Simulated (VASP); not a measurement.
# TaN (P6_3/mmc) in VASP: a series of runs

TaN is run at these levels: PBE; tasks: single point.

All numbers are computed with VASP 6.6.1; they aren't measurements. Logs are shortened: lines on timing, memory, paths and dates and some standing lists are left out, and cuts for length are marked.

### 1 The cell of the first run

It takes space group P6_3/mmc (No. 194, hexagonal). Conventional cell: a = 2.800 Å, b = 2.800 Å, c = 5.914 Å, α = 90.00°, β = 90.00°, γ = 120.00°. Ta (site symmetry -3m) has 6 N at 2.19 Å and 8 Ta at 2.80 to 2.96 Å within 3.0 Å. Within 2.9 Å of N (site symmetry -6m2) lie 6 Ta at 2.19 Å and 6 N at 2.80 Å.

### 2 Single point, PBE

File INCAR:

```
ALGO = Normal
EDIFF = 1E-6
ENCUT = 520
GGA = PE
ISIF = 2
ISMEAR = 0
LASPH = True
LCHARG = False
LREAL = False
LWAVE = False
NBANDS = 24
NELM = 80
PREC = Accurate
SIGMA = 0.15
```

File KPOINTS:

```
k-points
0
Gamma
  15 15 8
```

File POSCAR:

```
TaN
1.0
    2.8002236898      0.0000000000      0.0000000000
   -1.4001118449      2.4250648517      0.0000000000
    0.0000000000      0.0000000000      5.9142266377
Ta N
2 2
Direct
    0.0000000000      0.0000000000      0.0000000000
    0.0000000000      0.0000000000      0.5000000000
    0.3333333333      0.6666666667      0.2500000000
    0.6666666667      0.3333333333      0.7500000000
```

Potentials or basis: VASP PAW PBE potentials, release 64 (Ta_pv, N).

Run with:

```
cat potpaw_PBE.64/Ta_pv/POTCAR potpaw_PBE.64/N/POTCAR > POTCAR
mpirun -np 1 vasp_std > vasp.out
```

OUTCAR:

```text
EDIFF = 1E-6
   ENCUT = 520
   GGA = PE
   ISIF = 2
   ISMEAR = 0
   LASPH = True
   LREAL = False
   NELM = 80
   PREC = Accurate

 ion  position               nearest neighbor table
   1  0.000  0.000  0.000-   3 2.19   4 2.19   4 2.19   3 2.19   4 2.19   3 2.19   2 2.96   2 2.96

   2  0.000  0.000  0.500-   3 2.19   4 2.19   4 2.19   3 2.19   4 2.19   3 2.19   1 2.96   1 2.96

   3  0.333  0.667  0.250-   1 2.19   2 2.19   1 2.19   2 2.19   1 2.19   2 2.19
   4  0.667  0.333  0.750-   1 2.19   2 2.19   1 2.19   2 2.19   1 2.19   2 2.19

  LATTYP: Found a hexagonal cell.
 ALAT       =     2.8002236898
 C/A-ratio  =     2.1120550688

  Lattice vectors:

 A1 = (   2.8002236898,   0.0000000000,   0.0000000000)
 A2 = (  -1.4001118449,   2.4250648517,   0.0000000000)
 A3 = (   0.0000000000,   0.0000000000,   5.9142266377)

Analysis of symmetry for initial positions (statically):
=====================================================================
 Subroutine PRICEL returns:
 Original cell was already a primitive cell.

 Routine SETGRP: Setting up the symmetry group for a
 hexagonal supercell.

 Subroutine GETGRP returns: Found 24 space group operations
 (whereof 12 operations were pure point group operations)
 out of a pool of 24 trial point group operations.

The static configuration has the point symmetry D_3d.
 The point group associated with its full space group is D_6h.

Analysis of symmetry for dynamics (positions and initial velocities):
=====================================================================
 Subroutine PRICEL returns:
 Original cell was already a primitive cell.

 Routine SETGRP: Setting up the symmetry group for a
 hexagonal supercell.

 Subroutine GETGRP returns: Found 24 space group operations
 (whereof 12 operations were pure point group operations)
 out of a pool of 24 trial point group operations.

The dynamic configuration has the point symmetry D_3d.
 The point group associated with its full space group is D_6h.

 Subroutine INISYM returns: Found 24 space group operations
 (whereof 12 operations are pure point group operations),
 and found     1 'primitive' translations

----------------------------------------------------------------------------------------

                                     Primitive cell

  volume of cell :      40.1619

  direct lattice vectors                    reciprocal lattice vectors
     2.800223690  0.000000000  0.000000000     0.357114328  0.206180053  0.000000000
    -1.400111845  2.425064852  0.000000000     0.000000000  0.412360106  0.000000000
     0.000000000  0.000000000  5.914226638     0.000000000  0.000000000  0.169083815

  length of vectors
     2.800223690  2.800223690  5.914226638     0.412360106  0.412360106  0.169083815

  position of ions in fractional coordinates (direct lattice)
     0.000000000  0.000000000  0.000000000
     0.000000000  0.000000000  0.500000000
     0.333333333  0.666666667  0.250000000
     0.666666667  0.333333333  0.750000000

  ion indices of the primitive-cell ions
   primitive index   ion index
                 1           1
                 2           2
                 3           3
                 4           4

----------------------------------------------------------------------------------------

 KPOINTS: k-points

Automatic generation of k-mesh.
 Grid dimensions read from file:
 generate k-points for:   15   15    8

 Generating k-lattice:

  Cartesian coordinates                     Fractional coordinates (reciprocal lattice)
     0.023807622  0.013745337  0.000000000     0.066666667  0.000000000  0.000000000
     0.000000000  0.027490674  0.000000000     0.000000000  0.066666667  0.000000000
     0.000000000  0.000000000  0.021135477     0.000000000  0.000000000  0.125000000

  Length of vectors
     0.027490674  0.027490674  0.021135477

  Shift w.r.t. Gamma in fractional coordinates (k-lattice)
     0.000000000  0.000000000  0.000000000

 Subroutine IBZKPT returns following result:
 ===========================================

 Found    135 irreducible k-points:

 Following reciprocal coordinates:
            Coordinates               Weight
  0.000000  0.000000  0.000000      1.000000
  0.066667 -0.000000  0.000000      6.000000
  0.133333 -0.000000  0.000000      6.000000
  0.200000 -0.000000  0.000000      6.000000
  0.266667 -0.000000  0.000000      6.000000
  0.333333 -0.000000  0.000000      6.000000
[... 16 lines left out ...]
  0.333333  0.200000  0.000000     12.000000
  0.400000  0.200000  0.000000      6.000000
 [... further k-points ...]
   k-points           NKPTS =    135   k-points in BZ     NKDIM =    135   number of bands    NBANDS=     24
   number of dos      NEDOS =    301   number of ions     NIONS =      4
   total plane-waves  NPLWV =  27648
   dimension x,y,z NGX =    24 NGY =   24 NGZ =   48
   dimension x,y,z NGXF=    48 NGYF=   48 NGZF=   96
   ions per type =               2   2
   NGX,Y,Z   is equivalent  to a cutoff of  14.25, 14.25, 13.49 a.u.
   NGXF,Y,Z  is equivalent  to a cutoff of  28.50, 28.50, 26.99 a.u.
 SYSTEM =  unknown system
   PREC   = accura    normal or accurate (medium, high low for compatibility)
   ISTART =      0    job   : 0-new  1-cont  2-samecut
   ICHARG =      2    charge: 1-file 2-atom 10-const
   ISPIN  =      1    spin polarized calculation?
   LNONCOLLINEAR =      F non collinear calculations
   LSORBIT =      F    spin-orbit coupling
   LASPH  =      T    aspherical Exc in radial PAW
   ENCUT  =  520.0 eV  38.22 Ry    6.18 a.u.   5.21  5.21 11.00*2*pi/ulx,y,z
   NELM   =     80;   NELMIN=  2; NELMDL= -5     # of ELM steps
   EDIFF  = 0.1E-05   stopping-criterion for ELM
   LREAL  =      F    real-space projection
   EDIFFG = 0.1E-04   stopping-criterion for IOM
   NSW    =      0    number of steps for IOM
   IBRION =     -1    ionic relax: 0-MD 1-quasi-New 2-CG
   NFREE  =      0    steps in history (QN), initial steepest desc. (CG)
   ISIF   =      2    stress and relaxation
   ISYM   =      2    0-nonsym 1-usesym 2-fastsym
   POTIM  = 0.5000    time-step for ionic-motion
   TEBEG  =    0.0;   TEEND  =   0.0 temperature during run
   PSTRESS=    0.0 pullay stress
   NELECT =      32.0000    total number of electrons
   NUPDOWN=      -1.0000    fix difference up-down
   EMIN   =  10.00;   EMAX   =-10.00  energy-range for DOS
   EFERMI =   0.00;   METHOD = LEGACY
   ISMEAR =     0;   SIGMA  =   0.15  broadening in eV -4-tet -1-fermi 0-gaus
   EFERMI_NEDOS =   21; number of points for ismear=-14 and -15
   IALGO  =     38    algorithm
   IMIX   =      4    mixing-type and parameters
     AMIX     =   0.40;   BMIX     =  1.00
     AMIX_MAG =   1.60;   BMIX_MAG =  1.00
  volume/ion in A,a.u.               =      10.04        67.76
  Fermi-wavevector in a.u.,A,eV,Ry     =   1.517703  2.868043 31.339967  2.303423
  Thomas-Fermi vector in A             =   2.626923
   LORBIT       =      0    0 simple, 1 ext, 2 COOP (PROOUT), +10 PAW based schemes
   GGA     = PE    functional components
   LHFCALC =     F    Hartree Fock is set to
   AEXX    =    0.0000 exact exchange contribution
   IVDW    =     0    specifies the selected vdW correction
   LEPSILON=     F    determine dielectric tensor
   LRPA    =     F    only Hartree local field effects (RPA)
 non-spin polarized calculation
 Gauss-broadening in eV      SIGMA  =   0.15
  energy-cutoff  :      520.00
  volume of cell :       40.16
 maximum number of plane-waves:      1098
 NGX is ok and might be reduce to    24

 number of electron      32.0000006 magnetization

 Free energy of the ion-electron system (eV)
  ---------------------------------------------------
  ext. energy  EPLUGINS =         0.00000000
  ---------------------------------------------------
  free energy    TOTEN  =       -43.61817667 eV

  energy without entropy =      -43.60899423  energy(sigma->0) =      -43.61358545

 E-fermi :   8.9025     XC(G=0): -13.7495

 val. band max:        8.8961046570   @ k =   0.0000   0.0000   0.3750
 cond. band min:       8.9150002926   @ k =   0.2667   0.2667   0.1250
 fundamental gap:      0.0188956356
 Fermi energy:         8.9024621398

 k-point     1 :       0.0000    0.0000    0.0000
  band No.  band energies     occupation
      1     -26.6161      2.00000
      2     -25.7898      2.00000
      3     -25.2995      2.00000
      4     -25.2995      2.00000
      5     -25.2381      2.00000
      6     -25.2381      2.00000
[... 16 lines left out ...]
     23      13.3766      0.00000
     24      15.3783      0.00000

 k-point     2 :       0.0667   -0.0000    0.0000
  band No.  band energies     occupation
      1     -26.5993      2.00000
      2     -25.7794      2.00000
      3     -25.3756      2.00000
      4     -25.3153      2.00000
      5     -25.3084      2.00000
      6     -25.2531      2.00000
[... 16 lines left out ...]
     23      13.6700      0.00000
     24      15.2119      0.00000

 k-point     3 :       0.1333   -0.0000    0.0000
  band No.  band energies     occupation
      1     -26.5514      2.00000
      2     -25.7498      2.00000
      3     -25.5858      2.00000
      4     -25.5034      2.00000
      5     -25.3598      2.00000
      6     -25.2952      2.00000
[... 16 lines left out ...]
     23      14.2404      0.00000
     24      15.1275      0.00000
[... 514 lines left out ...]
 k-point    23 :       0.3333    0.2000    0.0000
  band No.  band energies     occupation
      1     -26.6604      2.00000
      2     -26.5162      2.00000
      3     -26.1942      2.00000
      4     -25.9814      2.00000
      5     -25.8804      2.00000
      6     -25.5323      2.00000
[... 16 lines left out ...]
     23      16.1451      0.00000
     24      17.1001      0.00000

 k-point    24 :       0.4000    0.2000    0.0000
  band No.  band energies     occupation
      1     -26.6889      2.00000
      2     -26.5434      2.00000
      3     -26.1788      2.00000
      4     -26.0183      2.00000
      5     -25.9144      2.00000
      6     -25.5236      2.00000
[... 16 lines left out ...]
     23      16.3061      0.00000
     24      17.3080      0.00000

 [... further k-points ...]

------------------------ aborting loop because EDIFF is reached ----------------------------------------

  FORCE on cell =-STRESS in cart. coord.  units (eV):
  Direction    XX          YY          ZZ          XY          YZ          ZX
  --------------------------------------------------------------------------------------
  -------------------------------------------------------------------------------------
  Total       10.0894110     10.0894110      3.7708028      0.0000000      0.0000000      0.0000000
  in kB      402.4967245    402.4967245    150.4285802      0.0000000      0.0000000      0.0000000
  external PRESSURE =     318.4740098 kB  Pullay stress =       0.0000000 kB

 VOLUME and BASIS-vectors are now :
 -----------------------------------------------------------------------------
  energy-cutoff  :      520.00
  volume of cell :       40.16
      direct lattice vectors                 reciprocal lattice vectors
     2.800223690  0.000000000  0.000000000     0.357114328  0.206180053  0.000000000
    -1.400111845  2.425064852  0.000000000     0.000000000  0.412360106  0.000000000
     0.000000000  0.000000000  5.914226638     0.000000000  0.000000000  0.169083815

 POSITION                                       TOTAL-FORCE (eV/Angst)
 -----------------------------------------------------------------------------------
      0.00000      0.00000      0.00000        -0.000000      0.000000     -0.000000
      0.00000      0.00000      2.95711        -0.000000      0.000000     -0.000000
     -0.00000      1.61671      1.47856         0.000000      0.000000      0.000000
      1.40011      0.80835      4.43567         0.000000      0.000000      0.000000
 -----------------------------------------------------------------------------------
    total drift:                               -0.000000      0.000000      0.000000

  FREE ENERGIE OF THE ION-ELECTRON SYSTEM (eV)
  ---------------------------------------------------
  free  energy   TOTEN  =       -43.6181766699 eV

  energy  without entropy=      -43.6089942312  energy(sigma->0) =      -43.61358545
```

Run time: 60 s. Hardware: 1 thread of Intel Xeon 6975P-C (Granite Rapids), shared host; peak memory 0.25 GiB.

What came out:

```yaml
Free_energy: -43.6182 eV
Pressure: 31.8 GPa
Band_gap_on_the_k_mesh: zero (bands 16 and 17 overlap by 1.12 eV)
```

Levels at points of the mesh, in eV from the Fermi level:
```csv
k point,band 14,band 15,band 16,band 17,band 18,band 19
"(0.00, 0.00, 0.00)",-1.72,-1.72,-0.22,-0.22,0.91,0.91
"(0.00, 0.00, 0.50)",-3.70,-0.95,-0.95,1.20,1.20,1.20
```

Caveat: the stress differs along the axes, from 15 to 40 GPa; spin-orbit coupling is left out, which moves the levels of the heavy elements.

### 3 Single point, PBE

This run uses another cell than the first one, of 10.32 Å³/atom.

INCAR is that of step 2.

KPOINTS is that of step 2.

Changes to POSCAR since step 2:

```diff
@@ -2,4 +2,4 @@
 1.0
-    2.8002236898      0.0000000000      0.0000000000
-   -1.4001118449      2.4250648517      0.0000000000
+    2.8390184555      0.0000000000      0.0000000000
+   -1.4195092278      2.4586621043      0.0000000000
     0.0000000000      0.0000000000      5.9142266377
```

Potentials or basis: VASP PAW PBE potentials, release 64 (Ta_pv, N).

Run with:

```
cat potpaw_PBE.64/Ta_pv/POTCAR potpaw_PBE.64/N/POTCAR > POTCAR
mpirun -np 1 vasp_std > vasp.out
```

OUTCAR:

```text
EDIFF = 1E-6
   ENCUT = 520
   GGA = PE
   ISIF = 2
   ISMEAR = 0
   LASPH = True
   LREAL = False
   NELM = 80
   PREC = Accurate

 ion  position               nearest neighbor table
   1  0.000  0.000  0.000-   3 2.21   4 2.21   4 2.21   3 2.21   4 2.21   3 2.21   2 2.96   2 2.96

   2  0.000  0.000  0.500-   3 2.21   4 2.21   4 2.21   3 2.21   4 2.21   3 2.21   1 2.96   1 2.96

   3  0.333  0.667  0.250-   1 2.21   2 2.21   1 2.21   2 2.21   1 2.21   2 2.21
   4  0.667  0.333  0.750-   1 2.21   2 2.21   1 2.21   2 2.21   1 2.21   2 2.21

  LATTYP: Found a hexagonal cell.
 ALAT       =     2.8390184555
 C/A-ratio  =     2.0831941498

  Lattice vectors:

 A1 = (   2.8390184555,   0.0000000000,   0.0000000000)
 A2 = (  -1.4195092278,   2.4586621043,   0.0000000000)
 A3 = (   0.0000000000,   0.0000000000,   5.9142266377)

Analysis of symmetry for initial positions (statically):
=====================================================================
 Subroutine PRICEL returns:
 Original cell was already a primitive cell.
[... 174 lines left out ...]

  energy without entropy =      -43.83822691  energy(sigma->0) =      -43.84303289

 E-fermi :   8.6533     XC(G=0): -13.5929

 val. band max:        8.6352150599   @ k =   0.0667  -0.0000   0.1250
 cond. band min:       8.6744161953   @ k =   0.2667   0.2667   0.1250
 fundamental gap:      0.0392011354
 Fermi energy:         8.6533192726

 k-point     1 :       0.0000    0.0000    0.0000
  band No.  band energies     occupation
      1     -26.8979      2.00000
      2     -26.1001      2.00000
      3     -25.6967      2.00000
      4     -25.6967      2.00000
      5     -25.6355      2.00000
      6     -25.6355      2.00000
[... 637 lines left out ...]
     23      15.7481      0.00000
     24      16.7656      0.00000

 [... further k-points ...]

------------------------ aborting loop because EDIFF is reached ----------------------------------------

  FORCE on cell =-STRESS in cart. coord.  units (eV):
  Direction    XX          YY          ZZ          XY          YZ          ZX
  --------------------------------------------------------------------------------------
  -------------------------------------------------------------------------------------
  Total        6.5616073      6.5616073      2.4774766     -0.0000000     -0.0000000      0.0000000
  in kB      254.6570997    254.6570997     96.1512922     -0.0000000     -0.0000000      0.0000000
  external PRESSURE =     201.8218305 kB  Pullay stress =       0.0000000 kB

 VOLUME and BASIS-vectors are now :
 -----------------------------------------------------------------------------
  energy-cutoff  :      520.00
  volume of cell :       41.28
      direct lattice vectors                 reciprocal lattice vectors
     2.839018456  0.000000000  0.000000000     0.352234413  0.203362633  0.000000000
    -1.419509228  2.458662104  0.000000000     0.000000000  0.406725267  0.000000000
     0.000000000  0.000000000  5.914226638     0.000000000  0.000000000  0.169083815

 POSITION                                       TOTAL-FORCE (eV/Angst)
 -----------------------------------------------------------------------------------
      0.00000      0.00000      0.00000         0.000000      0.000000     -0.000000
      0.00000      0.00000      2.95711        -0.000000      0.000000     -0.000000
     -0.00000      1.63911      1.47856        -0.000000      0.000000      0.000000
      1.41951      0.81955      4.43567         0.000000     -0.000000     -0.000000
 -----------------------------------------------------------------------------------
    total drift:                               -0.000000      0.000000      0.000000

  FREE ENERGIE OF THE ION-ELECTRON SYSTEM (eV)
  ---------------------------------------------------
  free  energy   TOTEN  =       -43.8478388630 eV

  energy  without entropy=      -43.8382269145  energy(sigma->0) =      -43.84303289
```

OSZICAR:

```text
N       E                     dE             d eps       ncg     rms          rms(c)
DAV:   1     0.266434621041E+03    0.26643E+03   -0.17310E+04  6480   0.141E+03
DAV:   2    -0.360196548694E+02   -0.30245E+03   -0.28772E+03  7768   0.410E+02
DAV:   3    -0.489850886318E+02   -0.12965E+02   -0.12797E+02  8160   0.829E+01
DAV:   4    -0.491334363171E+02   -0.14835E+00   -0.14804E+00  7416   0.923E+00
DAV:   5    -0.491352814532E+02   -0.18451E-02   -0.18444E-02  8168   0.856E-01    0.354E+01
DAV:   6    -0.440580589214E+02    0.50772E+01   -0.18293E+01  8064   0.308E+01    0.153E+01
DAV:   7    -0.438999200535E+02    0.15814E+00   -0.13325E+00  7440   0.802E+00    0.953E+00
DAV:   8    -0.438543663110E+02    0.45554E-01   -0.19261E-01  8088   0.345E+00    0.142E+00
DAV:   9    -0.438479809083E+02    0.63854E-02   -0.18903E-02  7696   0.864E-01    0.206E-01
DAV:  10    -0.438479512919E+02    0.29616E-04   -0.14778E-03  7920   0.363E-01    0.126E-01
DAV:  11    -0.438478372515E+02    0.11404E-03   -0.30567E-04  8040   0.126E-01    0.784E-03
DAV:  12    -0.438478391115E+02   -0.18600E-05   -0.18788E-05  7264   0.331E-02    0.392E-03
DAV:  13    -0.438478388630E+02    0.24851E-06   -0.27224E-07  4480   0.410E-03
   1 F= -.43847839E+02 E0= -.43843033E+02  d E =-.961195E-02
```

stdout:

```text
POSCAR found type information on POSCAR TaN
 POSCAR found :  2 types and       4 ions
 scaLAPACK will be used
 LDA part: xc-table for (Slater+PW92), standard interpolation
 POSCAR, INCAR and KPOINTS ok, starting setup
 FFT: planning ... GRIDC
 FFT: planning ... GRID_SOFT
 FFT: planning ... GRID
 WAVECAR not read
 entering main loop
```

Run time: 53 s. Hardware: 1 thread of Intel Xeon 6975P-C (Granite Rapids), shared host; peak memory 0.25 GiB.

What came out:

```yaml
Free_energy: -43.8478 eV
Pressure: 20.2 GPa
Band_gap_on_the_k_mesh: zero (bands 16 and 17 overlap by 1.06 eV)
```

Caveat: the stress differs along the axes, from 10 to 25 GPa; spin-orbit coupling is left out, which moves the levels of the heavy elements.

The gap in the log of VASP goes by the Fermi energy; the results here count the filled bands.